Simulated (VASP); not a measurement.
# HfTiTe2S2: single point with PBE+D3(BJ)

The system is HfTiTe2S2, a slab with vacuum.

```xyz
6
Lattice="3.6527 0.0000 0.0000 -1.8264 3.1633 0.0000 0.0000 0.0000 23.9947" Properties=species:S:1:pos:R:3 pbc="T T T"
Ti    0.0000    0.0000    6.2919
Te    0.0000    2.1089    8.0838
Te    0.0000    2.1089    4.5000
Hf   -1.8264    3.1633   13.1793
S    -1.8264    5.2722   14.6347
S     0.0000    4.2178   11.7238
```

```json
{
  "Program": "VASP 6.6.1",
  "Task": "single point",
  "Functional": "PBE",
  "Dispersion": "D3(BJ)",
  "Potentials or basis": "VASP PAW PBE potentials, release 64 (Ti_sv, Te, Hf_pv, S)",
  "Cutoff": "400 eV",
  "k mesh": "9 × 9 × 1",
  "Occupations": "gaussian, width 0.05 eV",
  "Spin": "no spin polarisation",
  "Dipole correction": "yes",
  "Further INCAR settings": "ALGO = Normal; EDIFF = 1e-06; NBANDS = 32; NELMDL = -8"
}
```

- Largest force: 0.257 eV/Å
- Band gap on the k mesh: zero (bands 23 and 24 overlap by 0.01 eV)
- Dispersion energy per atom: -0.334 eV

Forces in eV/Å, atoms in the order of the input:
```
Ti   0.000  0.000  0.067
Te   0.000  0.000  0.229
Te   0.000  0.000 -0.154
Hf   0.000  0.000 -0.027
S    0.000  0.000 -0.257
S    0.000  0.000  0.142
```

Levels at points of the mesh, in eV from the Fermi level:
| k point | band 19 | band 20 | band 21 | band 22 | band 23 | band 24 | band 25 | band 26 | band 27 | band 28 |
| --- | --- | --- | --- | --- | --- | --- | --- | --- | --- | --- |
| (0.00, 0.00, 0.00) | -1.08 | -0.71 | -0.71 | 0.03 | 0.03 | 0.75 | 0.97 | 0.97 | 1.71 | 2.97 |

Run time: 8 min on 1 thread of Intel Xeon 8259CL, with other jobs on the host, peak memory 0.34 GiB.

Caveat: spin-orbit coupling is left out, which moves the levels of the heavy elements.
